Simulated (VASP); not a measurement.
# Te2W: single point with PBEsol+D3(BJ)

System: Te2W, a slab with vacuum.

```
Te W
1.0
     3.34444    0.00000    0.00000
    -1.67222    2.89637    0.00000
     0.00000    0.00000   25.32000
Te W
2 1
Direct
  0.66667 0.33333 0.29883
  0.66667 0.33333 0.44633
  0.33333 0.66667 0.37253
```

```json
{
 "Program": "VASP 6.6.1",
 "Task": "single point",
 "Functional": "PBEsol",
 "Dispersion": "D3(BJ)",
 "Potentials or basis": "VASP PAW PBE potentials, release 64 (Te, W_sv)",
 "Cutoff": "400 eV",
 "k mesh": "12 × 12 × 1",
 "Occupations": "gaussian, width 0.04 eV",
 "Spin": "no spin polarisation",
 "Dipole correction": "yes",
 "Further INCAR settings": "ALGO = Normal; EDIFF = 1e-06; NBANDS = 20; NELMDL = -8"
}
```

The largest force is 0.086 eV/Å, the band gap on the k mesh is 1.15 eV (least direct gap 1.57 eV) and the dispersion energy per atom is -0.382 eV.

Forces on the atoms (eV/Å):
```
Te   0.000  0.000 -0.086
Te   0.000  0.000  0.053
W    0.000  0.000  0.033
```

Levels at points of the mesh, in eV from the valence-band top:
| k point | band 10 | band 11 | band 12 | band 13 | band 14 | band 15 | band 16 | band 17 |
| --- | --- | --- | --- | --- | --- | --- | --- | --- |
| (0.00, 0.00, 0.00) | -1.52 | -1.16 | -0.51 | -0.51 | 3.82 | 3.82 | 3.90 | 4.08 |
| (0.50, 0.00, 0.00) | -2.33 | -2.25 | -1.18 | 0.00 | 2.03 | 2.40 | 3.46 | 3.64 |

Run time: 110 s on 1 thread of Intel Xeon 8481C, on a shared host, peak memory 0.33 GiB.

Caveat: the PAW data sets were made with another functional, which shifts forces and pressure a little; spin-orbit coupling is left out, which moves the levels of the heavy elements.
